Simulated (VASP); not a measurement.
Runs of VASP 6.6.1 on K2S. Symmetry: Fm-3m, No. 225, cubic system. Conventional cell: a = 7.405 Å, b = 7.405 Å, c = 7.405 Å, α = 90.00°, β = 90.00°, γ = 90.00°. K (site symmetry -43m) has 4 S at 3.21 Å and 6 K at 3.70 Å within 4.2 Å. Within 4.2 Å of S (site symmetry m-3m) lie 8 K at 3.21 Å. 

```tsv
level	k mesh	cutoff (eV)	grid for exact exchange (PRECFOCK)	share of exact exchange	screening parameter	gap on the mesh (eV)	pressure (GPa)
r2SCAN	4 × 4 × 4	550	-	-	-	2.76	0.0
HSE06	3 × 3 × 3	400	Normal	0.25	0.2079 1/Å	3.33	0.2
PBE-based global hybrid with 5 % exact exchange	4 × 4 × 4	400	Normal	0.05	-	(a)	0.4
PBE-based screened hybrid with 5 % exact exchange	4 × 4 × 4	400	Normal	0.05	0.3 1/Å	(b)	0.4
HSE06	4 × 4 × 4	400	Normal	0.25	0.2079 1/Å	3.31	0.2
```

Alike in all rows: task single point; potentials or basis VASP PAW PBE potentials, release 64 (K_sv, S); no spin polarisation; cell as given; smearing gaussian 0.01 eV.

Q: Estimate the missing entries.

A: (a) 2.70; (b) 2.52.

Caveats: some runs use coarse meshes; the PAW data sets were made with another functional, which shifts forces and pressure a little; an odd mesh through Γ misses points on the zone boundary, where band edges can lie (at least some runs).

Time and hardware: 5 timed runs behind this (inputs of 3 atoms) took 1.7 to 17 min of wall time each (median 14 min), on one MPI rank of AMD EPYC 7R13 (Zen 3). Of these: r2SCAN single point, 1.7 min; HSE06 single point (2 runs), 3.8 to 16 min each. Launch command: `mpirun -np 1 vasp_std > vasp.out`. This isn't a like-for-like benchmark. The hosts were shared with other jobs.
